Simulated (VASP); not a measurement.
# InSb (F-43m) in VASP: single point with r2SCAN

Aim: the single point of InSb with r2SCAN.

All numbers are computed with VASP 6.6.1; they aren't measurements. Logs are shortened: lines on timing, memory, paths and dates and some standing lists are left out, and cuts for length are marked.

## 1. The cell of the first run

It takes space group F-43m (No. 216, cubic). The conventional cell has a = 6.520 Å, b = 6.520 Å, c = 6.520 Å, α = 90.00°, β = 90.00°, γ = 90.00°. In (site symmetry -43m) has 4 Sb at 2.82 Å within 3.7 Å. Within 3.7 Å of Sb (site symmetry -43m) lie 4 In at 2.82 Å.

## 2. Single point, r2SCAN

Input file POSCAR:

```
InSb
1.0
    0.0000000000      3.2598198018      3.2598198018
    3.2598198018      0.0000000000      3.2598198018
    3.2598198018      3.2598198018      0.0000000000
In Sb
1 1
Direct
    0.0000000000      0.0000000000      0.0000000000
    0.7500000000      0.7500000000      0.7500000000
```

Input file INCAR.step1:

```
ALGO = Normal
EDIFF = 1E-5
ENCUT = 550
GGA = PE
GGA_COMPAT = False
ISMEAR = 0
LASPH = True
LCHARG = False
LREAL = False
LWAVE = True
NBANDS = 16
NELM = 120
PREC = Accurate
SIGMA = 0.1
```

Input file INCAR.step2:

```
ALGO = Normal
EDIFF = 1E-6
ENCUT = 550
GGA_COMPAT = False
ISIF = 2
ISMEAR = 0
ISTART = 1
LASPH = True
LCHARG = False
LMIXTAU = True
LREAL = False
LWAVE = False
METAGGA = R2SCAN
NBANDS = 16
NELM = 120
PREC = Accurate
SIGMA = 0.1
```

Input file KPOINTS:

```
k-points
0
Gamma
  12 12 12
```

Potentials or basis: VASP PAW PBE potentials, release 64 (In_d, Sb).

Started as:

```bash
$ cat potpaw_PBE.64/In_d/POTCAR potpaw_PBE.64/Sb/POTCAR > POTCAR
$ cp INCAR.step1 INCAR
$ mpirun -np 1 vasp_std > vasp.out
$ cp INCAR.step2 INCAR
$ mpirun -np 1 vasp_std > vasp.out
```

OUTCAR:

```text
EDIFF = 1E-6
   ENCUT = 550
   ISIF = 2
   ISMEAR = 0
   ISTART = 1
   LASPH = True
   LREAL = False
   METAGGA = R2SCAN
   NELM = 120
   PREC = Accurate

 ion  position               nearest neighbor table
   1  0.000  0.000  0.000-   2 2.82   2 2.82   2 2.82   2 2.82
   2  0.750  0.750  0.750-   1 2.82   1 2.82   1 2.82   1 2.82

  LATTYP: Found a face centered cubic cell.
 ALAT       =     6.5196396036

  Lattice vectors:

 A1 = (   0.0000000000,   3.2598198018,   3.2598198018)
 A2 = (   3.2598198018,   0.0000000000,   3.2598198018)
 A3 = (   3.2598198018,   3.2598198018,   0.0000000000)

Analysis of symmetry for initial positions (statically):
=====================================================================
 Subroutine PRICEL returns:
 Original cell was already a primitive cell.

 Routine SETGRP: Setting up the symmetry group for a
 face centered cubic supercell.

 Subroutine GETGRP returns: Found 24 space group operations
 (whereof 24 operations were pure point group operations)
 out of a pool of 48 trial point group operations.

The static configuration has the point symmetry T_d .

Analysis of symmetry for dynamics (positions and initial velocities):
=====================================================================
 Subroutine PRICEL returns:
 Original cell was already a primitive cell.

 Routine SETGRP: Setting up the symmetry group for a
 face centered cubic supercell.

 Subroutine GETGRP returns: Found 24 space group operations
 (whereof 24 operations were pure point group operations)
 out of a pool of 48 trial point group operations.

The dynamic configuration has the point symmetry T_d .

 Subroutine INISYM returns: Found 24 space group operations
 (whereof 24 operations are pure point group operations),
 and found     1 'primitive' translations

----------------------------------------------------------------------------------------

                                     Primitive cell

  volume of cell :      69.2805

  direct lattice vectors                    reciprocal lattice vectors
     0.000000000  3.259819802  3.259819802    -0.153382711  0.153382711  0.153382711
     3.259819802  0.000000000  3.259819802     0.153382711 -0.153382711  0.153382711
     3.259819802  3.259819802  0.000000000     0.153382711  0.153382711 -0.153382711

  length of vectors
     4.610081375  4.610081375  4.610081375     0.265666649  0.265666649  0.265666649

[... 78 lines left out ...]
   ENCUT  =  550.0 eV  40.42 Ry    6.36 a.u.   8.82  8.82  8.82*2*pi/ulx,y,z
   NELM   =    120;   NELMIN=  2; NELMDL=  0     # of ELM steps
   EDIFF  = 0.1E-05   stopping-criterion for ELM
   LREAL  =      F    real-space projection
   EDIFFG = 0.1E-04   stopping-criterion for IOM
   NSW    =      0    number of steps for IOM
   IBRION =     -1    ionic relax: 0-MD 1-quasi-New 2-CG
   NFREE  =      0    steps in history (QN), initial steepest desc. (CG)
   ISIF   =      2    stress and relaxation
   ISYM   =      2    0-nonsym 1-usesym 2-fastsym
   POTIM  = 0.5000    time-step for ionic-motion
   TEBEG  =    0.0;   TEEND  =   0.0 temperature during run
   PSTRESS=    0.0 pullay stress
   NELECT =      18.0000    total number of electrons
   NUPDOWN=      -1.0000    fix difference up-down
   EMIN   =  10.00;   EMAX   =-10.00  energy-range for DOS
   EFERMI =   0.00;   METHOD = LEGACY
   ISMEAR =     0;   SIGMA  =   0.10  broadening in eV -4-tet -1-fermi 0-gaus
   EFERMI_NEDOS =   21; number of points for ismear=-14 and -15
   IALGO  =     38    algorithm
   IMIX   =      4    mixing-type and parameters
     AMIX     =   0.40;   BMIX     =  1.00
     AMIX_MAG =   1.60;   BMIX_MAG =  1.00
  volume/ion in A,a.u.               =      34.64       233.76
  Fermi-wavevector in a.u.,A,eV,Ry     =   1.044629  1.974063 14.847354  1.091250
  Thomas-Fermi vector in A             =   2.179390
   LORBIT       =      0    0 simple, 1 ext, 2 COOP (PROOUT), +10 PAW based schemes
   METAGGA = R2SCAN    functional components
   LHFCALC =     F    Hartree Fock is set to
   AEXX    =    0.0000 exact exchange contribution
   IVDW    =     0    specifies the selected vdW correction
   LEPSILON=     F    determine dielectric tensor
   LRPA    =     F    only Hartree local field effects (RPA)
 non-spin polarized calculation
 Gauss-broadening in eV      SIGMA  =   0.10
  energy-cutoff  :      550.00
  volume of cell :       69.28
 maximum number of plane-waves:      2085
   NGX = 17   NGY = 17   NGZ = 17

 number of electron      17.9999994 magnetization

 Free energy of the ion-electron system (eV)
  ---------------------------------------------------
  ext. energy  EPLUGINS =         0.00000000
  ---------------------------------------------------
  free energy    TOTEN  =       -48.76599699 eV

  energy without entropy =      -48.76590953  energy(sigma->0) =      -48.76595326

 E-fermi :   4.8174     XC(G=0):  -9.1588

 val. band max:        4.7225539820   @ k =   0.0000   0.0000   0.0000
 cond. band min:       4.8466238415   @ k =   0.0000   0.0000   0.0000
 fundamental gap:      0.1240698594
 Fermi energy:         4.8173638635

 k-point     1 :       0.0000    0.0000    0.0000
  band No.  band energies     occupation
      1     -10.3318      2.00000
      2     -10.3318      2.00000
      3     -10.3318      2.00000
      4     -10.2354      2.00000
      5     -10.2354      2.00000
      6      -6.2766      2.00000
[... 433 lines left out ...]
      3     -10.3060      2.00000
      4     -10.2370      2.00000
      5     -10.2343      2.00000
      6      -4.7167      2.00000
[... 8 lines left out ...]
     15      13.4197      0.00000
     16      13.7965      0.00000

 [... further k-points ...]

------------------------ aborting loop because EDIFF is reached ----------------------------------------

  FORCE on cell =-STRESS in cart. coord.  units (eV):
  Direction    XX          YY          ZZ          XY          YZ          ZX
  --------------------------------------------------------------------------------------
  -------------------------------------------------------------------------------------
  Total        0.3211592      0.3211592      0.3211592      0.0000000      0.0000000      0.0000000
  in kB        7.4271148      7.4271148      7.4271148      0.0000000      0.0000000      0.0000000
  external PRESSURE =       7.4271148 kB  Pullay stress =       0.0000000 kB

 VOLUME and BASIS-vectors are now :
 -----------------------------------------------------------------------------
  energy-cutoff  :      550.00
  volume of cell :       69.28
      direct lattice vectors                 reciprocal lattice vectors
     0.000000000  3.259819802  3.259819802    -0.153382711  0.153382711  0.153382711
     3.259819802  0.000000000  3.259819802     0.153382711 -0.153382711  0.153382711
     3.259819802  3.259819802  0.000000000     0.153382711  0.153382711 -0.153382711

 POSITION                                       TOTAL-FORCE (eV/Angst)
 -----------------------------------------------------------------------------------
      0.00000      0.00000      0.00000        -0.000000     -0.000000     -0.000000
      4.88973      4.88973      4.88973         0.000000      0.000000      0.000000
 -----------------------------------------------------------------------------------
    total drift:                               -0.000000     -0.000000     -0.000000

  FREE ENERGIE OF THE ION-ELECTRON SYSTEM (eV)
  ---------------------------------------------------
  free  energy   TOTEN  =       -48.7659969920 eV

  energy  without entropy=      -48.7659095253  energy(sigma->0) =      -48.76595326
```

OSZICAR.step1:

```text
N       E                     dE             d eps       ncg     rms          rms(c)
DAV:   1     0.115508220204E+03    0.11551E+03   -0.81710E+03  2304   0.116E+03
DAV:   2     0.463954657621E+00   -0.11504E+03   -0.11096E+03  2624   0.287E+02
DAV:   3    -0.682198837725E+01   -0.72859E+01   -0.72480E+01  2936   0.733E+01
DAV:   4    -0.702323647395E+01   -0.20125E+00   -0.20120E+00  2960   0.140E+01
DAV:   5    -0.703496870100E+01   -0.11732E-01   -0.11732E-01  3464   0.280E+00    0.405E+00
DAV:   6    -0.693962198654E+01    0.95347E-01   -0.15154E-01  3416   0.587E+00    0.235E+00
DAV:   7    -0.692681896510E+01    0.12803E-01   -0.66684E-02  3088   0.238E+00    0.614E-01
DAV:   8    -0.692785143228E+01   -0.10325E-02   -0.74930E-03  3040   0.986E-01    0.251E-01
DAV:   9    -0.692849690932E+01   -0.64548E-03   -0.92174E-04  2776   0.255E-01    0.748E-02
DAV:  10    -0.692854577385E+01   -0.48865E-04   -0.47967E-05  3136   0.465E-02    0.365E-02
DAV:  11    -0.692858956238E+01   -0.43789E-04   -0.77678E-05  2608   0.559E-02    0.234E-02
DAV:  12    -0.692859091039E+01   -0.13480E-05   -0.10983E-06  2248   0.779E-03
   1 F= -.69285909E+01 E0= -.69285170E+01  d E =-.147897E-03
```

Wall time 3.9 min (1 thread of Intel Xeon (Emerald Rapids), shared host); peak memory 0.28 GiB.

What came out:

* Free energy: -48.7660 eV
* Pressure: 0.7 GPa
* Band gap on the k mesh: 0.12 eV

Caveat: semilocal functionals underestimate gaps, and a narrow one can read as zero; the PAW data sets were made with another functional, which shifts forces and pressure a little; spin-orbit coupling is left out, which moves the levels of the heavy elements.
